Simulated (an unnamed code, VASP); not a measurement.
## Two plane-wave programs on TaAs

```
Ta As
1.0
    -1.59293    1.59293    5.63260
     1.59293   -1.59293    5.63260
     1.59293    1.59293   -5.63260
Ta As
2 2
Direct
  0.50017 0.00017 0.50000
  0.75017 0.75017 0.00000
  0.08243 0.58243 0.50000
  0.33243 0.33243 0.00000
```

Change from the starting cell: strain -0.080 along x and y, -0.040 along z, atoms carried along.

Alike in both runs: task single point; functional PBE; k mesh 20 × 20 × 20; occupations gaussian, width 0.15 eV; no spin polarisation.

```csv
,VASP,unnamed code
version,VASP 6.6.1,unnamed code
potentials or method,"VASP PAW PBE potentials, release 64 (Ta_pv, As)","scalar-relativistic, plane waves, PAW"
plane-wave cutoff (eV),520,420
valence electrons in the cell,32,56
```

The unnamed code gave:

- gap on the k mesh at the Fermi level (eV): none
- pressure (GPa): 59.4
- traceless stress, the component that is largest in VASP (GPa): -14.08
- rms of the force components (eV/Å): 0.320

Estimate VASP's values.

gap on the k mesh at the Fermi level (eV): none; pressure (GPa): 60.8; traceless stress, the component that is largest in VASP (GPa): -14.30; rms of the force components (eV/Å): 0.322.

Atom by atom the forces differ by 0.003 eV/Å (rms over components). A gap of «none» marks a metal or a gap that the smearing closes. Both programs put the cell under a high pressure, so it lies far from rest at this level. The functional is the same, so the differences come from potentials, cutoffs and numerics. VASP's potentials hold 32 valence electrons a cell and the unnamed code's 56, so a difference there can come from the potentials and not from the codes.

Spin-orbit coupling is off throughout. Noted on VASP's run: the cell as given lies far from equilibrium.

How long it took:

|  | VASP | unnamed code |
| --- | --- | --- |
| wall time | not given | 23 s |
| run on | 1 core | 2 threads |
| processor | AMD EPYC 9755 | Intel Xeon 6975P-C (Granite Rapids) |
| launch command | `mpirun -np 1 vasp_std > vasp.out` | `dft run input.yaml --threads 2 --pin off --max-ram 5120MiB --backend cpu --events-out ev --progress --plain --runs-dir out` |

Each run was timed once on a host shared with other jobs, which can slow it. A time includes anything else that the run computed. The unnamed code was a development build. These times show the scale of the cost.
